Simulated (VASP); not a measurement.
# MoH6 (P-3m1) in VASP: notebook, part 2 of 2

VASP 6.6.1.

**3. Relaxation of cell and atoms, PBE**

INCAR

```
PREC = Accurate ; ENCUT = 600
EDIFF = 1E-6 ; ISMEAR = 0
SIGMA = 0.15 ; LREAL = False
LASPH = True ; NELM = 60
ALGO = Normal ; ISIF = 3
LWAVE = False ; LCHARG = False
GGA = PE ; IBRION = 2
NSW = 36 ; EDIFFG = -0.08
```

KPOINTS

```
Automatic mesh
0
Gamma
  5 5 2
```

POSCAR

```
MoH6
1.0
    2.9000000000      0.0000000000      0.0000000000
   -1.4500000000      2.5114736700      0.0000000000
    0.0000000000      0.0000000000      8.4600000000
H Mo
6 1
Direct
    0.6666666700      0.3333333300      0.8900000000
    0.3333333300      0.6666666700      0.1100000000
    0.3333333300      0.6666666700      0.3560000000
    0.3333333300      0.6666666700      0.4440000000
    0.6666666700      0.3333333300      0.6440000000
    0.6666666700      0.3333333300      0.5560000000
    0.0000000000      0.0000000000      0.0000000000
```

Potentials or basis: VASP PAW PBE potentials, release 64 (H, Mo_sv).

Run with:

```
$ cat potpaw_PBE.64/H/POTCAR potpaw_PBE.64/Mo_sv/POTCAR > POTCAR
$ mpirun -np 1 vasp_std > vasp.out
```

Run time: 4.6 min. Hardware: 1 thread of Intel Xeon 8481C, shared host; peak memory 0.2 GiB.

The run converged. Its results:

```yaml
Free_energy: -30.1566 eV
Relaxed_volume: 10.30 Å³/atom
Relaxed_cell: a = 2.782 Å, b = 2.782 Å, c = 10.762 Å, α = 90.00°, β = 90.00°, γ = 120.00°
Space_group_after_relaxing_to_0.1_Å: P-3m1 (No. 164)
Energy_gained_by_relaxing: 55.6 meV/atom
Ionic_steps: 28
Pressure_after_relaxing: -0.3 GPa
Largest_force_after_relaxing: 0.033 eV/Å
Band_gap_on_the_k_mesh: zero (bands 10 and 11 overlap by 1.04 eV)
```

Forces in eV/Å, atoms in the order of the input:
```
H    0.000  0.000 -0.033
H    0.000  0.000  0.033
H    0.000  0.000 -0.001
H    0.000  0.000 -0.030
H    0.000  0.000  0.001
H    0.000  0.000  0.030
Mo   0.000  0.000  0.000
```

Step by step:
| step | energy change (eV) | largest force (eV/Å) | pressure (GPa) | volume (Å³) |
| --- | --- | --- | --- | --- |
| 1 | 0.0000 | 0.3356 | -0.18 | 61.62 |
| 2 | -0.0758 | 0.7804 | -0.58 | 61.51 |
| 3 | -0.1037 | 1.5320 | -0.87 | 61.35 |
| 4 | -0.1270 | 1.4733 | -0.61 | 61.30 |
| 5 | -0.1886 | 1.2868 | 0.19 | 61.14 |
| 6 | -0.2677 | 0.8523 | 2.04 | 60.76 |
| 7 | -0.1836 | 0.4601 | 6.92 | 59.78 |
| 8 | -0.2835 | 0.5124 | 3.17 | 60.54 |
| 9 | -0.2953 | 0.2806 | 2.90 | 60.87 |
| 10 | -0.3037 | 0.3498 | 2.45 | 61.47 |
| 11 | -0.3118 | 0.1947 | 1.52 | 62.05 |
| 12 | -0.3163 | 0.2074 | 0.06 | 63.01 |
| 13 | -0.3193 | 0.1401 | -0.02 | 63.25 |
| 14 | -0.3256 | 0.2083 | -0.24 | 63.99 |
| 15 | -0.3257 | 0.6385 | -0.58 | 65.46 |
| 16 | -0.3277 | 0.4289 | -0.41 | 64.75 |
| 17 | -0.3291 | 0.4109 | -0.46 | 64.84 |
| 18 | -0.3329 | 0.3570 | -0.62 | 65.12 |
| 19 | -0.3396 | 0.2511 | -0.93 | 65.67 |
| 20 | -0.3491 | 0.1850 | -1.51 | 66.79 |
| 21 | -0.3546 | 0.4034 | -2.53 | 69.04 |
| 22 | -0.3599 | 0.3488 | -2.42 | 69.45 |
| 23 | -0.3722 | 0.1714 | -2.08 | 70.69 |
| 24 | -0.3793 | 0.2795 | -1.29 | 73.15 |
| 25 | -0.3799 | 0.1884 | -1.46 | 72.59 |
| 26 | -0.3845 | 0.0607 | -1.26 | 72.53 |
| 27 | -0.3872 | 0.1969 | -0.94 | 72.42 |
| 28 | -0.3894 | 0.0334 | -0.27 | 72.13 |

Final structure:
```
H Mo
1.0
     2.78181    0.00000    0.00000
    -1.39090    2.40911    0.00000
     0.00000    0.00000   10.76230
H Mo
6 1
Direct
  0.66667 0.33333 0.89638
  0.33333 0.66667 0.10362
  0.33333 0.66667 0.34954
  0.33333 0.66667 0.41905
  0.66667 0.33333 0.65046
  0.66667 0.33333 0.58095
  0.00000 0.00000 0.00000
```

Levels at points of the mesh, in eV from the Fermi level:
```
           k point  band 6  band 7  band 8  band 9  band 10  band 11  band 12  band 13  band 14
(0.00, 0.00, 0.00)   -7.11   -5.97   -4.40   -2.76    -1.06    -1.06     1.81     1.81     3.52
(0.00, 0.00, 0.50)   -7.16   -5.88   -4.49   -2.72    -1.06    -1.06     1.81     1.81     3.52
```

Caveat: the k points lie up to 0.52 Å⁻¹ apart in the final cell, too coarse for converged energies and pressures of a metal; the volume moved by over 15 % at a fixed basis, so the end points are rough; the relaxation stopped at a loose force limit of 0.08 eV/Å, so its end isn't a converged minimum.

**4. Single point, PBE**

INCAR

```
PREC     = Accurate       # precision mode
ENCUT    = 520            # plane-wave cutoff, eV
EDIFF    = 1E-6           # SCF threshold, eV
ISMEAR   = 0              # smearing method
SIGMA    = 0.15           # smearing width, eV
LREAL    = False          # projectors in reciprocal space
LASPH    = True           # aspherical terms in the spheres
NELM     = 100            # most SCF steps
ALGO     = Normal         # electronic algorithm
ISIF     = 2              # what is computed and relaxed
LWAVE    = False          # write WAVECAR
LCHARG   = True           # write CHGCAR
GGA      = PE             # functional
LELF     = True           # ELF
LVHAR    = True         
NBANDS   = 19             # bands
```

KPOINTS is that of step 3.

POSCAR

```
MoH6
1.0
    2.7761846702      0.0000000000      0.0000000000
   -1.3880923351      2.4042464500      0.0000000000
    0.0000000000      0.0000000000     11.1297253846
H Mo
6 1
Direct
    0.6666666667      0.3333333333      0.8989884007
    0.3333333333      0.6666666667      0.1010115993
    0.3333333333      0.6666666667      0.3406696952
    0.3333333333      0.6666666667      0.4077619042
    0.6666666667      0.3333333333      0.6593303048
    0.6666666667      0.3333333333      0.5922380958
    0.0000000000      0.0000000000      0.0000000000
```

Run with:

```
$ cat potpaw_PBE.64/H/POTCAR potpaw_PBE.64/Mo_sv/POTCAR > POTCAR
$ mpirun -np 1 vasp_std > vasp.out
```

Run time: 12 s. Hardware: 1 thread of Intel Xeon 8481C, shared host; peak memory 0.21 GiB.

The run converged. Its results:

| Item | Value |
| --- | --- |
| Free energy | -30.1967 eV |
| Pressure | 0.0 GPa |
| Largest force | 0.004 eV/Å |
| Band gap on the k mesh | zero (bands 10 and 11 overlap by 1.04 eV) |

Forces on the atoms (eV/Å):
```
H    0.000  0.000 -0.004
H    0.000  0.000  0.004
H    0.000  0.000  0.002
H    0.000  0.000  0.000
H    0.000  0.000 -0.002
H    0.000  0.000  0.000
Mo   0.000  0.000  0.000
```

Stress tensor (GPa, compression positive):
```
-0.12  0.00  0.00
 0.00 -0.12  0.00
 0.00  0.00  0.13
```

Levels at points of the mesh, in eV from the Fermi level:
| k point | band 7 | band 8 | band 9 | band 10 | band 11 | band 12 | band 13 | band 14 |
| --- | --- | --- | --- | --- | --- | --- | --- | --- |
| (0.00, 0.00, 0.00) | -6.18 | -4.46 | -2.80 | -1.06 | -1.06 | 1.83 | 1.83 | 3.33 |
| (0.00, 0.00, 0.50) | -6.11 | -4.51 | -2.78 | -1.06 | -1.06 | 1.83 | 1.83 | 3.34 |

Caveat: the k points lie up to 0.52 Å⁻¹ apart, too coarse for converged energies and pressures of a metal.

**5. Single point, PBE**

INCAR

```
SYSTEM = MoH6
ALGO = Normal
EDIFF = 1E-6
ENCUT = 520
GGA = PE
ISIF = 2
ISMEAR = 0
LASPH = .True.
LCHARG = .False.
LREAL = .False.
LWAVE = .False.
NBANDS = 33
NELM = 60
PREC = Accurate
SIGMA = 0.15
```

KPOINTS

```
k-points
0
Gamma
  5 5 1
  0 0 0
```

POSCAR

```
MoH6
1.0
    2.8183897679      0.0000000000      0.0000000000
   -1.4091948840      2.4407971368      0.0000000000
    0.0000000000      0.0000000000     20.5385429660
H Mo
12 2
Direct
    0.0000000000      0.0000000000      0.8922211017
    0.0000000000      0.0000000000      0.1077788983
    0.6666666667      0.3333333333      0.6466536399
    0.6666666667      0.3333333333      0.6102738461
    0.3333333333      0.6666666667      0.7765384464
    0.3333333333      0.6666666667      0.7401268549
    0.0000000000      0.0000000000      0.4818110355
    0.0000000000      0.0000000000      0.5181889645
    0.6666666667      0.3333333333      0.2234615536
    0.6666666667      0.3333333333      0.2598731451
    0.3333333333      0.6666666667      0.3533463601
    0.3333333333      0.6666666667      0.3897261539
    0.6666666667      0.3333333333      0.9431885775
    0.3333333333      0.6666666667      0.0568114225
```

Run with:

```
$ cat potpaw_PBE.64/H/POTCAR potpaw_PBE.64/Mo_sv/POTCAR > POTCAR
$ mpirun -np 1 vasp_std > vasp.out
```

It took 43 s on 1 thread of Intel Xeon 8481C, shared host; peak memory 0.28 GiB.

Results (log left out):

| Quantity | Value |
| --- | --- |
| Free energy | -61.3469 eV |
| Pressure | 0.1 GPa |
| Largest force | 0.015 eV/Å |
| Band gap on the k mesh | zero (bands 20 and 21 overlap by 0.69 eV) |

Forces on the atoms (eV/Å):
```
H    0.000  0.000 -0.007
H    0.000  0.000  0.007
H    0.000  0.000  0.001
H    0.000  0.000  0.001
H    0.000  0.000 -0.002
H    0.000  0.000 -0.003
H    0.000  0.000 -0.001
H    0.000  0.000  0.001
H    0.000  0.000  0.002
H    0.000  0.000  0.003
H    0.000  0.000 -0.001
H    0.000  0.000 -0.001
Mo   0.000  0.000 -0.015
Mo   0.000  0.000  0.015
```

Stress tensor (GPa, compression positive):
```
-0.01  0.00  0.00
 0.00 -0.01  0.00
 0.00  0.00  0.45
```

Levels at points of the mesh, in eV from the Fermi level:
```
           k point  band 16  band 17  band 18  band 19  band 20  band 21  band 22  band 23  band 24  band 25
(0.00, 0.00, 0.00)    -2.84    -2.05    -1.35    -0.89    -0.89    -0.72    -0.72     1.61     1.61     2.61
```

Caveat: the k points lie up to 0.51 Å⁻¹ apart, too coarse for converged energies and pressures of a metal.

**6. Summary**

| task | cell | k mesh | cutoff (eV) | smearing | gap on the mesh (eV) | pressure (GPa) | largest force (eV/Å) |
| --- | --- | --- | --- | --- | --- | --- | --- |
| single point | a = 2.818, b = 2.818, c = 20.539 Å, angles 90.0, 90.0, 120.0°, 14 atoms, atomic positions A | 6 × 6 × 1 | 500 | gaussian 0.1 eV | none | -0.1 | 0.05 |
| relaxation of cell and atoms | relaxed from a = 2.900, b = 2.900, c = 8.460 Å, angles 90.0, 90.0, 120.0°, 7 atoms, atomic positions B | 5 × 5 × 2 | 600 | gaussian 0.15 eV | none | -0.3 | 0.03 |
| single point | a = 2.776, b = 2.776, c = 11.130 Å, angles 90.0, 90.0, 120.0°, 7 atoms, atomic positions C | 5 × 5 × 2 | 520 | gaussian 0.15 eV | none | 0.0 | - |
| single point | a = 2.818, b = 2.818, c = 20.539 Å, angles 90.0, 90.0, 120.0°, 14 atoms, atomic positions A | 5 × 5 × 1 | 520 | gaussian 0.15 eV | none | 0.1 | 0.02 |

Alike in all rows: level PBE; potentials or basis VASP PAW PBE potentials, release 64 (H, Mo_sv); no spin polarisation.

Caveats: all runs use coarse meshes; the volume moved by over 15 % at a fixed basis, so the end points are rough (at least some runs); the relaxation stopped at a loose force limit of 0.08 eV/Å, so its end isn't a converged minimum (at least some runs).

Total energies depend on the potentials used, so only differences within one code and one set of settings carry meaning.
